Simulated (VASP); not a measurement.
A run of VASP 6.6.1 is set up as follows.

Contents of INCAR:

```
PREC     = Accurate       # precision mode
ENCUT    = 600            # plane-wave cutoff, eV
EDIFF    = 1E-6           # SCF threshold, eV
ISMEAR   = 0              # smearing method
SIGMA    = 0.2            # smearing width, eV
LREAL    = False          # projectors in reciprocal space
LASPH    = True           # aspherical terms in the spheres
NELM     = 120            # most SCF steps
ALGO     = Normal         # electronic algorithm
ISIF     = 2              # what is computed and relaxed
LWAVE    = False          # write WAVECAR
LCHARG   = False          # write CHGCAR
GGA      = PE             # functional
NBANDS   = 41             # bands
GGA_COMPAT= False
```

File KPOINTS:

```
regular mesh
0
Gamma
  3 3 3
```

File POSCAR:

```
Mg3TiCu4
1.0
    5.3465756845      0.0000000000      0.0000000000
    0.0000000000      5.3465756845      0.0000000000
    0.0000000000      0.0000000000      5.3465756845
Mg Ti Cu
3 1 4
Direct
    0.0000000000      0.0000000000      0.5000000000
    0.0000000000      0.5000000000      0.0000000000
    0.5000000000      0.0000000000      0.0000000000
    0.0000000000      0.0000000000      0.0000000000
    0.6699666898      0.6699666898      0.3300333102
    0.6699666898      0.3300333102      0.6699666898
    0.3300333102      0.6699666898      0.6699666898
    0.3300333102      0.3300333102      0.3300333102
```

Potentials or basis: VASP PAW PBE potentials, release 64 (Mg, Ti_sv, Cu).

The run is started by

```sh
$ cat potpaw_PBE.64/Mg/POTCAR potpaw_PBE.64/Ti_sv/POTCAR potpaw_PBE.64/Cu/POTCAR > POTCAR
$ mpirun -np 1 vasp_std > vasp.out
```

Problem. Estimate the largest force.

Solution. 0.013 eV/Å.

Problem. Estimate the band gap on the k mesh.

Solution. Zero (bands 31 and 32 overlap by 0.19 eV).

Forces on the atoms (eV/Å):
```
Mg   0.000  0.000  0.000
Mg   0.000  0.000  0.000
Mg   0.000  0.000  0.000
Ti   0.000  0.000  0.000
Cu   0.007  0.007 -0.007
Cu   0.007 -0.007  0.007
Cu  -0.007  0.007  0.007
Cu  -0.007 -0.007 -0.007
```

Caveat: the k points lie up to 0.39 Å⁻¹ apart.

Run time: the PBE single point behind this (8 atoms in its input) took 78 s on one MPI rank of Intel Xeon (Emerald Rapids). The host was shared, so the time is rough.
